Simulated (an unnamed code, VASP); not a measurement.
## Si3Sn in VASP and in the unnamed code

```
CELL_PARAMETERS angstrom
0.00000 -2.84775 -2.84775
2.84775 5.69550 -2.84775
5.69550 -2.84775 2.84775
ATOMIC_POSITIONS crystal
Sn 0.75000 0.50000 0.25000
Sn 0.81250 0.62500 0.93750
Si 0.50000 0.00000 0.50000
Si 0.25000 0.50000 0.75000
Si 0.00000 0.00000 0.00000
Si 0.56250 0.12500 0.18750
Si 0.31250 0.62500 0.43750
Si 0.06250 0.12500 0.68750
```

Alike in both runs: task single point; functional PBE; k mesh 6 × 6 × 4; occupations gaussian, width 0.1 eV; no spin polarisation.

|  | VASP | unnamed code |
| --- | --- | --- |
| version | VASP 6.6.1 | unnamed code |
| potentials or method | VASP PAW PBE potentials, release 64 (Sn_d, Si) | scalar-relativistic, plane waves, PAW |
| plane-wave cutoff (eV) | 520 | 420 |
| valence electrons in the cell | 52 | 52 |

```csv
,VASP,unnamed code,unnamed code less VASP
gap on the k mesh at the Fermi level (eV),0.56,0.56,-0.004
least direct gap on the mesh (eV),0.82,0.81,-0.006
pressure (GPa),4.4,4.5,+0.09
rms of the force components (eV/Å),1.159,1.158,-0.0005
```

Run times:

- unnamed code: 4.3 s of wall time on 4 threads of an Intel Xeon Platinum 8259CL (Skylake/Cascade Lake), started by `dft run input.yaml --threads 4 --pin off --max-ram 12288MiB --backend cpu --events-out ev --progress --plain --runs-dir out`.

Each run was timed once on a shared host, so it is rough. A run may also have computed things that aren't shown. The unnamed code was a development build. These times show the scale of the cost.
